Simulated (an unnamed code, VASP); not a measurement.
One calculation of SiC, two programs

File INCAR:

```
SYSTEM = SiC
ALGO = Normal
DIPOL = 0.5 0.5 0.608
EDIFF = 1E-6
ENCUT = 520
GGA_COMPAT = .False.
IDIPOL = 3
ISIF = 2
ISMEAR = 0
LASPH = .True.
LCHARG = .False.
LDIPOL = .True.
LREAL = .False.
LWAVE = .False.
NBANDS = 11
NELM = 120
NELMDL = -8
PREC = Accurate
SIGMA = 0.04
```

KPOINTS

```
k-points
0
Gamma
  12 12 1
  0 0 0
```

File POSCAR:

```
SiC
1.0
    3.1101525328      0.0000000000      0.0000000000
   -1.5550762664      2.6934711031      0.0000000000
    0.0000000000      0.0000000000     18.0000000000
Si C
1 1
Direct
    0.0000000000      0.0000000000      0.6074550791
    0.6666666667      0.3333333333      0.6077715652
```

Input for the unnamed code:

```yaml
crystal:
  lattice:
    - [3.1101525328, 0.0, 0.0]
    - [-1.5550762664, 2.6934711031, 0.0]
    - [0.0, 0.0, 18.0]
  atoms:
    - { symbol: Si, position: [0.0, 0.0, 0.6074550791] }
    - { symbol: C, position: [0.6666666667, 0.3333333333, 0.6077715652] }
basis:
  ecutwfc: 420
kpoints:
  mp_grid: { grid: [12, 12, 1] }
hamiltonian:
  xc: lda
  pseudopotentials: { kind: paw, paw: { folder: soft_1 } }
scf:
  occupations: { method: gaussian, width: 0.04 }
  n_extra_bands: 6
  max_iter: 160
output:
  forces: true
  eigenvalues: true
  write_density: true
  write_potential: true
  elf: true
  volumetric_format: npy
efield:
  axis: 3
  dipole_correction: true
```

Alike in both runs: task single point; functional LDA; k mesh 12 × 12 × 1; occupations gaussian, width 0.04 eV; no spin polarisation.

|  | VASP | unnamed code |
| --- | --- | --- |
| version | VASP 6.6.1 | unnamed code |
| potentials or method | VASP PAW LDA potentials, release 64 (Si, C), cutoff 520 eV | scalar-relativistic, plane waves, PAW |
| valence electrons in the cell | 8 | 8 |

VASP gave:

- gap on the k mesh at the Fermi level (eV): 2.44
- least direct gap on the mesh (eV): 2.45
- rms of the force components (eV/Å): 0.021

Question: Estimate the unnamed code's values.

Answer: gap on the k mesh at the Fermi level (eV): 2.45; least direct gap on the mesh (eV): 2.46; rms of the force components (eV/Å): 0.021.

The unnamed code warns that its potentials were made for another functional, while VASP's fit it. LDA's correlation is that of Perdew and Zunger in VASP and of Perdew and Wang (1992) in the unnamed code. Atom by atom the forces differ by 0.000 eV/Å (rms over components). The unnamed code's warnings: xc potential rough in thin density.

Time and hardware:

- unnamed code: 1.4 s of wall time on 2 threads of an Intel Xeon 6975P-C (Granite Rapids), started by `dft run input.yaml --threads 2 --pin off --max-ram 5120MiB --backend cpu --events-out ev --progress --plain --runs-dir out`.

Each time is that of a single run on a host shared with other jobs, which can slow it. A run may also have computed things that aren't shown. The unnamed code was a development build.
